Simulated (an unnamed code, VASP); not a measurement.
## Two plane-wave programs on CaGaC4N4

File INCAR:

```
ALGO = Fast ; EDIFF = 1E-6
ENCUT = 520 ; GGA = PE
ISIF = 2 ; ISMEAR = 0
ISPIN = 2 ; LASPH = T
LCHARG = T ; LELF = T
LORBIT = 11 ; LREAL = F
LVHAR = T ; LWAVE = F
MAGMOM = 0 0 1 1 1 1 1 1 1 1 ; NBANDS = 44
NELM = 150 ; PREC = Accurate
SIGMA = 0.1
```

The input KPOINTS:

```
k-points
0
Gamma
  4 4 4
```

POSCAR

```
CaGaC4N4
1.0
    6.0922000400      0.0000000000      0.0000000000
    0.0000000000      6.0922000400      0.0000000000
    0.0000000000      0.0000000000      6.0922000400
Ca Ga C N
1 1 4 4
Direct
    0.5000000000      0.5000000000      0.5000000000
    0.0000000000      0.0000000000      0.0000000000
    0.1796815800      0.1796815800      0.1796815800
    0.1796815800      0.8203184200      0.8203184200
    0.8203184200      0.1796815800      0.8203184200
    0.8203184200      0.8203184200      0.1796815800
    0.2905610300      0.2905610300      0.2905610300
    0.2905610300      0.7094389700      0.7094389700
    0.7094389700      0.2905610300      0.7094389700
    0.7094389700      0.7094389700      0.2905610300
```

Input for the unnamed code:

```yaml
crystal:
  lattice:
    - [6.09220004, 0.0, 0.0]
    - [0.0, 6.09220004, 0.0]
    - [0.0, 0.0, 6.09220004]
  atoms:
    - { symbol: Ca, position: [0.5, 0.5, 0.5] }
    - { symbol: Ga, position: [0.0, 0.0, 0.0] }
    - { symbol: C, position: [0.17968158, 0.17968158, 0.17968158], spin: 1.0 }
    - { symbol: C, position: [0.17968158, 0.82031842, 0.82031842], spin: 1.0 }
    - { symbol: C, position: [0.82031842, 0.17968158, 0.82031842], spin: 1.0 }
    - { symbol: C, position: [0.82031842, 0.82031842, 0.17968158], spin: 1.0 }
    - { symbol: "N", position: [0.29056103, 0.29056103, 0.29056103], spin: 1.0 }
    - { symbol: "N", position: [0.29056103, 0.70943897, 0.70943897], spin: 1.0 }
    - { symbol: "N", position: [0.70943897, 0.29056103, 0.70943897], spin: 1.0 }
    - { symbol: "N", position: [0.70943897, 0.70943897, 0.29056103], spin: 1.0 }
basis:
  ecutwfc: 420
kpoints:
  mp_grid: { grid: [4, 4, 4] }
hamiltonian:
  xc: pbe
scf:
  occupations: { method: gaussian, width: 0.1 }
  lower_state_search: "off"
output:
  forces: true
  stress: true
  eigenvalues: true
  populations: true
magnetization:
  spin_polarized: true
```

Alike in both runs: task single point; functional PBE; k mesh 4 × 4 × 4; occupations gaussian, width 0.1 eV; collinear spin.

|  | VASP | unnamed code |
| --- | --- | --- |
| version | VASP 6.6.1 | unnamed code |
| potentials or method | VASP PAW PBE potentials, release 64 (Ca_sv, Ga_d, C, N) | scalar-relativistic, plane waves, PAW |
| plane-wave cutoff (eV) | 520 | 420 |
| valence electrons in the cell | 59 | 59 |

```csv
,VASP,unnamed code,unnamed code less VASP
gap on the k mesh at the Fermi level (eV),none,none,-
pressure (GPa),5.7,5.4,-0.32
rms of the force components (eV/Å),0.174,0.378,+0.2043
net moment per atom (μB),0.04,0.04,-0.002
```

Atom by atom the forces differ by 0.204 eV/Å (rms over components). A gap of «none» marks a metal or a gap that the smearing closes. One of these differences is far larger than is usual between the two programs; its cause wasn't traced. The unnamed code's warnings: seeded moment not kept.

Noted on VASP's run: the standard files for N, O and F lose accuracy on very short bonds.

Run times:

- unnamed code: 18 s of wall time on 1 thread of an Intel Xeon 6975P-C (Granite Rapids), started by `dft run input.yaml --threads 1 --pin off --max-ram 2560MiB --backend cpu --events-out ev --progress --plain --runs-dir out`.

Each time is that of a single run on a shared host, so it is rough. A run may also have computed things that aren't shown. The unnamed code was a development build. These times show the scale of the cost.
